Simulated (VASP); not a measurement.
# BN in VASP: relaxation of the atoms with PBE+D3(BJ)

Aim: the relaxation of the atoms of BN with PBE+D3(BJ).

Everything below comes from runs of VASP 6.6.1. Logs are shortened: lines on timing, memory, paths and dates and some standing lists are left out, and cuts for length are marked.

## 1. The cell of the first run

The cell holds a slab with vacuum, 4 atoms: a = 2.509 Å, b = 2.509 Å, c = 17.500 Å, α = 90.00°, β = 90.00°, γ = 120.00°.

## 2. Relaxation of the atoms, PBE+D3(BJ) (layers slid over each other)

File INCAR:

```
SYSTEM = BN
PREC = Accurate
ENCUT = 520
EDIFF = 1E-7
ISMEAR = 0
SIGMA = 0.05
LREAL = .False.
LASPH = .True.
NELM = 120
ALGO = Normal
ISIF = 2
LWAVE = .False.
LCHARG = .False.
LDIPOL = .True.
IDIPOL = 3
DIPOL = 0.5 0.5 0.356
GGA = PE
IVDW = 12
IBRION = 2
NSW = 40
EDIFFG = -0.003
GGA_COMPAT = .False.
NELMIN = 4
NELMDL = -8
```

File KPOINTS:

```
Automatic mesh
0
Gamma
  12 12 1
  0 0 0
```

File POSCAR:

```
BN
1.0
    2.5088397655      0.0000000000      0.0000000000
   -1.2544198827      2.1727189709      0.0000000000
    0.0000000000      0.0000000000     17.5000000000
B N
2 2
Selective dynamics
Direct
    0.3333333333      0.6666666667      0.2571428571  F F F
    0.5000000000      1.0000000000      0.4545028885  F F T
    0.6666666667      0.3333333333      0.2570922606  F F T
    0.8333333333      0.6666666667      0.4545534779  F F T
```

Potentials or basis: VASP PAW PBE potentials, release 64 (B, N).

On the command line:

```
cat potpaw_PBE.64/B/POTCAR potpaw_PBE.64/N/POTCAR > POTCAR
mpirun -np 1 vasp_std > vasp.out
```

OUTCAR:

```text
SYSTEM = BN
   PREC = Accurate
   ENCUT = 520
   EDIFF = 1E-7
   ISMEAR = 0
   LREAL = .False.
   LASPH = .True.
   NELM = 120
   ISIF = 2
   GGA = PE
   IVDW = 12
   IBRION = 2
   NSW = 40
   EDIFFG = -0.003
   NELMIN = 4
   NELMDL = -8
 IVDW          = 12

 ion  position               nearest neighbor table
   1  0.333  0.667  0.257-   3 1.45   3 1.45   3 1.45
   2  0.500  0.000  0.455-   4 1.45   4 1.45   4 1.45
   3  0.667  0.333  0.257-   1 1.45   1 1.45   1 1.45
   4  0.833  0.667  0.455-   2 1.45   2 1.45   2 1.45

  LATTYP: Found a hexagonal cell.
 ALAT       =     2.5088397655
 C/A-ratio  =     6.9753358667

  Lattice vectors:

 A1 = (   2.5088397655,   0.0000000000,   0.0000000000)
 A2 = (  -1.2544198827,   2.1727189709,   0.0000000000)
 A3 = (   0.0000000000,   0.0000000000,  17.5000000000)

Analysis of symmetry for initial positions (statically):
=====================================================================
 Subroutine PRICEL returns:
 Original cell was already a primitive cell.

 Routine SETGRP: Setting up the symmetry group for a
 hexagonal supercell.

 Subroutine GETGRP returns: Found  2 space group operations
 (whereof  2 operations were pure point group operations)
 out of a pool of 24 trial point group operations.

The static configuration has the point symmetry C_1h.

Analysis of symmetry for dynamics (positions and initial velocities):
=====================================================================
 Subroutine PRICEL returns:
 Original cell was already a primitive cell.

 Routine SETGRP: Setting up the symmetry group for a
 hexagonal supercell.

 Subroutine GETGRP returns: Found  2 space group operations
 (whereof  2 operations were pure point group operations)
 out of a pool of 24 trial point group operations.

The dynamic configuration has the point symmetry C_1h.

Analysis of constrained symmetry for selective dynamics:
=====================================================================
 Subroutine PRICEL returns:
 Original cell was already a primitive cell.

 Routine SETGRP: Setting up the symmetry group for a
 hexagonal supercell.

 Subroutine GETGRP returns: Found  2 space group operations
 (whereof  2 operations were pure point group operations)
 out of a pool of 24 trial point group operations.

The constrained configuration has the point symmetry C_1h.

 Subroutine INISYM returns: Found  2 space group operations
 (whereof  2 operations are pure point group operations),
[... 148 lines left out ...]

  energy without entropy =      -35.17892594  energy(sigma->0) =      -35.17892594

------------------------ aborting loop because EDIFF is reached ----------------------------------------

 Edisp (eV)   -0.41325

 E8    (eV) :    -0.1268
[... 111 lines left out ...]
  FREE ENERGIE OF THE ION-ELECTRON SYSTEM (eV)
  ---------------------------------------------------
  free  energy   TOTEN  =       -35.5921774043 eV

  energy  without entropy=      -35.5921774043  energy(sigma->0) =      -35.59217740

 dipolmoment           0.000000      0.000000     -0.000127 electrons x Angstroem

[... ionic steps 4 to 19 ...]

--------------------------------------- Ionic step       20  -------------------------------------------

 number of electron      16.0000000 magnetization

------------------------ aborting loop because EDIFF is reached ----------------------------------------
[... 39 lines left out ...]
 number of electron      16.0000000 magnetization

------------------------ aborting loop because EDIFF is reached ----------------------------------------

 vacuum level on the upper side and lower side of the slab       (xc-potential included)         0.000        -0.024

 Edisp (eV)   -0.41048

 E8    (eV) :    -0.1259

  FORCE on cell =-STRESS in cart. coord.  units (eV):
  Direction    XX          YY          ZZ          XY          YZ          ZX
  --------------------------------------------------------------------------------------
  -------------------------------------------------------------------------------------
  Total      -0.10789    -0.07765    -0.04072    -0.00000     0.08024     0.00000
  in kB      -1.81207    -1.30413    -0.68386    -0.00000     1.34762     0.00000
  external pressure =       -1.27 kB  Pullay stress =        0.00 kB
[... 25 lines left out ...]
--------------------------------------- Ionic step       22  -------------------------------------------

 number of electron      16.0000000 magnetization

 dipolmoment           0.000000      0.000000      0.000786 electrons x Angstroem

 Free energy of the ion-electron system (eV)
  ---------------------------------------------------
  ext. energy  EPLUGINS =         0.00000000
  ---------------------------------------------------
  free energy    TOTEN  =       -35.18181134 eV

  energy without entropy =      -35.18181134  energy(sigma->0) =      -35.18181134

 E-fermi :  -2.3589     XC(G=0):  -4.3161

 val. band max:       -2.6340977891   @ k =   0.3333   0.3333   0.0000
 cond. band min:       1.6054974089   @ k =   0.5000   0.0000   0.0000
 fundamental gap:      4.2395951980
 Fermi energy:        -2.3589336223

 k-point     1 :       0.0000    0.0000    0.0000
  band No.  band energies     occupation
      1     -20.4441      2.00000
      2     -20.3407      2.00000
      3      -8.3834      2.00000
      4      -7.5590      2.00000
      5      -4.1131      2.00000
      6      -4.1128      2.00000
      7      -4.0873      2.00000
      8      -4.0868      2.00000
      9       1.9932      0.00000
     10       2.5766      0.00000
     11       3.4462      0.00000
     12       4.8721      0.00000
[... 331 lines left out ...]
 k-point    24 :      -0.4167    0.3333    0.0000
  band No.  band energies     occupation
      1     -18.0080      2.00000
      2     -17.9383      2.00000
      3     -10.3894      2.00000
      4     -10.3178      2.00000
      5      -6.9626      2.00000
      6      -6.9322      2.00000
      7      -4.9460      2.00000
      8      -4.3465      2.00000
      9       3.1487      0.00000
     10       3.8166      0.00000
     11       6.2127      0.00000
     12       7.0992      0.00000

 [... further k-points ...]

------------------------ aborting loop because EDIFF is reached ----------------------------------------

 vacuum level on the upper side and lower side of the slab       (xc-potential included)        -0.001        -0.029

 Edisp (eV)   -0.41050

 E8    (eV) :    -0.1259

  FORCE on cell =-STRESS in cart. coord.  units (eV):
  Direction    XX          YY          ZZ          XY          YZ          ZX
  --------------------------------------------------------------------------------------
  -------------------------------------------------------------------------------------
  Total      -0.10791    -0.07764    -0.04044    -0.00000     0.08031     0.00000
  in kB      -1.81249    -1.30406    -0.67919    -0.00000     1.34889     0.00000
  external pressure =       -1.27 kB  Pullay stress =        0.00 kB
[... 19 lines left out ...]
  FREE ENERGIE OF THE ION-ELECTRON SYSTEM (eV)
  ---------------------------------------------------
  free  energy   TOTEN  =       -35.5923119733 eV

  energy  without entropy=      -35.5923119733  energy(sigma->0) =      -35.59231197

 reached required accuracy - stopping structural energy minimisation

 vacuum level on the upper side and lower side of the slab         3.074         3.044
```

CONTCAR:

```text
BN
   1.00000000000000
     2.5088397654999999    0.0000000000000000    0.0000000000000000
    -1.2544198826999999    2.1727189709000001    0.0000000000000000
     0.0000000000000000    0.0000000000000000   17.5000000000000000
  B               N
     2     2
Selective dynamics
Direct
     0.3333333332999970    0.6666666667000030    0.2571428570999998   F   F   F
     0.5000000000000000    0.0000000000000000    0.4563979806250890   F   F   T
     0.6666666667000030    0.3333333332999970    0.2571111523282836   F   F   T
     0.8333333332999970    0.6666666667000030    0.4564532156434098   F   F   T

  0.00000000E+00  0.00000000E+00  0.00000000E+00
  0.00000000E+00  0.00000000E+00  0.00000000E+00
  0.00000000E+00  0.00000000E+00  0.00000000E+00
  0.00000000E+00  0.00000000E+00  0.00000000E+00
```

Wall time 16 min (1 thread of Intel Xeon 8259CL, shared host); peak memory 0.25 GiB.

What came out:

* Free energy: -35.5923 eV
* Energy gained by relaxing: 0.0 meV/atom
* Ionic steps: 22
* Band gap on the k mesh: 4.24 eV
* Dispersion energy per atom: -0.103 eV

The path:
| step | energy change (eV) | largest force on free atoms (eV/Å) | pressure (GPa) |
| --- | --- | --- | --- |
| 1 | 0.0000 | 0.0048 | -0.12 |
| 2 | 0.0000 | 0.0044 | -0.12 |
| 3 | 0.0000 | 0.0068 | -0.12 |
| 4 | 0.0000 | 0.0156 | -0.12 |
| 5 | 0.0000 | 0.0093 | -0.12 |
| 6 | 0.0000 | 0.0099 | -0.12 |
| 7 | 0.0000 | 0.0099 | -0.12 |
| 8 | 0.0000 | 0.0100 | -0.12 |
| 9 | 0.0000 | 0.0100 | -0.12 |
| 10 | 0.0000 | 0.0153 | -0.12 |
| 11 | 0.0000 | 0.0332 | -0.12 |
| 12 | 0.0000 | 0.0285 | -0.12 |
| 13 | 0.0000 | 0.0278 | -0.12 |
| 14 | -0.0001 | 0.0268 | -0.12 |
| 15 | -0.0001 | 0.0260 | -0.12 |
| 16 | -0.0001 | 0.0244 | -0.12 |
| 17 | -0.0001 | 0.0209 | -0.12 |
| 18 | -0.0001 | 0.0139 | -0.12 |
| 19 | -0.0001 | 0.0189 | -0.13 |
| 20 | -0.0001 | 0.0101 | -0.13 |
| 21 | -0.0001 | 0.0045 | -0.13 |
| 22 | -0.0001 | 0.0026 | -0.13 |

Final structure:
```
CELL_PARAMETERS angstrom
2.50884 0.00000 0.00000
-1.25442 2.17272 0.00000
0.00000 0.00000 17.50000
ATOMIC_POSITIONS crystal
B 0.33333 0.66667 0.25714
B 0.50000 0.00000 0.45640
N 0.66667 0.33333 0.25711
N 0.83333 0.66667 0.45645
```

Caveat: the cell differs from its parent crystal (layers slid over each other).
